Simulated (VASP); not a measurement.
Input of a VASP 6.6.1 run:

POSCAR

```
Si
1.0
    0.0000000000      2.7221197381      2.7221197381
    2.7221197381      0.0000000000      2.7221197381
    2.7221197381      2.7221197381      0.0000000000
Si
2
Direct
    0.2500000000      0.2500000000      0.2500000000
    0.0000000000      0.0000000000      0.0000000000
```

The input INCAR.step1:

```
SYSTEM = Si
ALGO = Normal ; EDIFF = 1E-5
ENCUT = 400 ; GGA = PE
GGA_COMPAT = .False. ; ISIF = 2
ISMEAR = 0 ; LASPH = .True.
LCHARG = .False. ; LREAL = .False.
LWAVE = .True. ; NBANDS = 11
NELM = 120 ; PREC = Accurate
SIGMA = 0.01
```

The input INCAR.step2:

```
SYSTEM = Si
AEXX = 0.5 ; ALGO = Normal
EDIFF = 1E-6 ; ENCUT = 400
GGA = PE ; GGA_COMPAT = .False.
HFSCREEN = 0.3 ; ISIF = 2
ISMEAR = 0 ; ISTART = 1
LASPH = .True. ; LCHARG = .False.
LHFCALC = .True. ; LREAL = .False.
LWAVE = .False. ; NBANDS = 11
NELM = 120 ; PREC = Accurate
PRECFOCK = Normal ; SIGMA = 0.01
```

The input KPOINTS:

```
k-points
0
Gamma
  4 4 4
  0 0 0
```

Potentials or basis: VASP PAW PBE potentials, release 64 (Si).

The run is started by

```bash
$ cat potpaw_PBE.64/Si/POTCAR > POTCAR
$ cp INCAR.step1 INCAR
$ mpirun -np 1 vasp_std > vasp.out
$ cp INCAR.step2 INCAR
$ mpirun -np 1 vasp_std > vasp.out
```

Q: Estimate the pressure.

A: -1.3 GPa.

Q: Predict the band gap on the k mesh.

A: 1.68 eV (least direct gap 3.83 eV).

Caveat: the k points lie up to 0.50 Å⁻¹ apart; the PAW data sets were made with another functional, which shifts forces and pressure a little. A k mesh can miss the band edges.

Timing: the VASP run behind this (2 atoms in its input) took 92 s on one MPI rank of AMD EPYC (Zen 3). The host was shared with other jobs, which can slow a run.
